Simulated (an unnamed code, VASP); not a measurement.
## One calculation of Na, two programs

The input INCAR:

```
ALGO = Normal ; EDIFF = 1E-7
ENCUT = 520 ; GGA = PE
ISIF = 2 ; ISMEAR = -1
LASPH = T ; LCHARG = T
LELF = T ; LREAL = F
LVHAR = T ; LWAVE = F
NBANDS = 22 ; NELM = 80
PREC = Accurate ; SIGMA = 0.1
```

File KPOINTS:

```
k-points
0
Gamma
  11 11 3
```

File POSCAR:

```
Na
1.0
    3.7492943413      0.0000000000      0.0000000000
   -1.8746471706      3.2469841458      0.0000000000
    0.0000000000      0.0000000000     12.1797285317
Na
4
Direct
    0.0000000000      0.0000000000      1.0000000000
    0.0000000000      0.0000000000      0.5000000000
    0.3333333333      0.6666666667      0.2500000000
    0.6666666667      0.3333333333      0.7500000000
```

Input for the unnamed code:

```yaml
crystal:
  lattice:
    - [3.7492943413, 0.0, 0.0]
    - [-1.8746471706, 3.2469841458, 0.0]
    - [0.0, 0.0, 12.1797285317]
  atoms:
    - { symbol: Na, position: [0.0, 0.0, 1.0] }
    - { symbol: Na, position: [0.0, 0.0, 0.5] }
    - { symbol: Na, position: [0.3333333333, 0.6666666667, 0.25] }
    - { symbol: Na, position: [0.6666666667, 0.3333333333, 0.75] }
hamiltonian:
  xc: pbe
  pseudopotentials:
    kind: paw
    paw:
      Na: "pseudopotentials/Na.paw"
basis:
  ecutwfc: 420
  fft_grid_basis: typed
kpoints:
  mp_grid: { grid: [11, 11, 3], shift: [0, 0, 0] }
magnetization:
  spin_polarized: false
scf:
  occupations: { method: fermi_dirac, width: 0.1 }
  lower_state_search: "off"
output:
  stress: true
```

Alike in both runs: task single point; functional PBE; k mesh 11 × 11 × 3; occupations fermi-dirac, width 0.1 eV; no spin polarisation.

```csv
,VASP,unnamed code
version,VASP 6.6.1,unnamed code
potentials or method,"VASP PAW PBE potentials, release 64 (Na_pv)","plane waves (420 eV) with PAW, scalar-relativistic"
plane-wave cutoff (eV),520,420
valence electrons in the cell,28,36
```

```tsv
	VASP	unnamed code	unnamed code less VASP
pressure (GPa)	0.0	0.0	0.00
traceless stress, the component that is largest in VASP (GPa)	0.14	0.14	-0.003
```

With one functional, cell and mesh, what is left measures potentials, basis and numerics. VASP's potentials hold 28 valence electrons a cell and the unnamed code's 36, so a difference there can come from the potentials and not from the codes.

Run times:

|  | unnamed code | VASP |
| --- | --- | --- |
| wall time | 5.5 s | not given |
| run on | 1 thread | 1 core |
| processor | Intel Xeon Platinum 8259CL (Skylake/Cascade Lake) | Intel Xeon 6975P-C (Granite Rapids) |
| launch command | `dft run input.yaml --threads 1 --pin off --max-ram 3584MiB --backend cpu --events-out ev --progress --plain --runs-dir out` | `mpirun -np 1 vasp_std > vasp.out` |

Each run was timed once on a shared host, so it is rough. A time includes anything else that the run computed. The unnamed code was a development build. These times show the scale of the cost.
